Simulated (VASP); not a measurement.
Input of a VASP 6.6.1 run:

Contents of INCAR:

```
SYSTEM = ZnMo3
  PREC = Accurate
  ENCUT = 520
  EDIFF = 1E-7
  ISMEAR = 1
  SIGMA = 0.1
  LREAL = .FALSE.
  LASPH = .TRUE.
  NELM = 80
  ALGO = Normal
  ISIF = 2
  LWAVE = .FALSE.
  LCHARG = .FALSE.
  GGA = PE
  NBANDS = 35
```

File KPOINTS:

```
regular mesh
0
G
  6 6 6
  0 0 0
```

POSCAR

```
ZnMo3
1.0
    3.9431540000      0.0000000000      0.0000000000
    0.0000000000      3.9431540000      0.0000000000
    0.0000000000      0.0000000000      3.9431540000
Mo Zn
3 1
Direct
    0.5000000000      0.5000000000      0.0000000000
    0.5000000000      0.0000000000      0.5000000000
    0.0000000000      0.5000000000      0.5000000000
    0.0000000000      0.0000000000      0.0000000000
```

Potentials or basis: VASP PAW PBE potentials, release 64 (Mo_sv, Zn).

Launch:

```console
$ cat potpaw_PBE.64/Mo_sv/POTCAR potpaw_PBE.64/Zn/POTCAR > POTCAR
$ mpirun -np 1 vasp_std > vasp.out
```

(1) Predict the band gap on the k mesh.

(2) Predict the pressure.

## Answers

(1) zero (bands 27 and 28 overlap by 1.47 eV).

(2) -1.0 GPa.

The PBE single point behind this (4 atoms in its input) took 38 s on one MPI rank of Intel Xeon Platinum 8259CL (Skylake/Cascade Lake). The host was shared, so the time is rough.
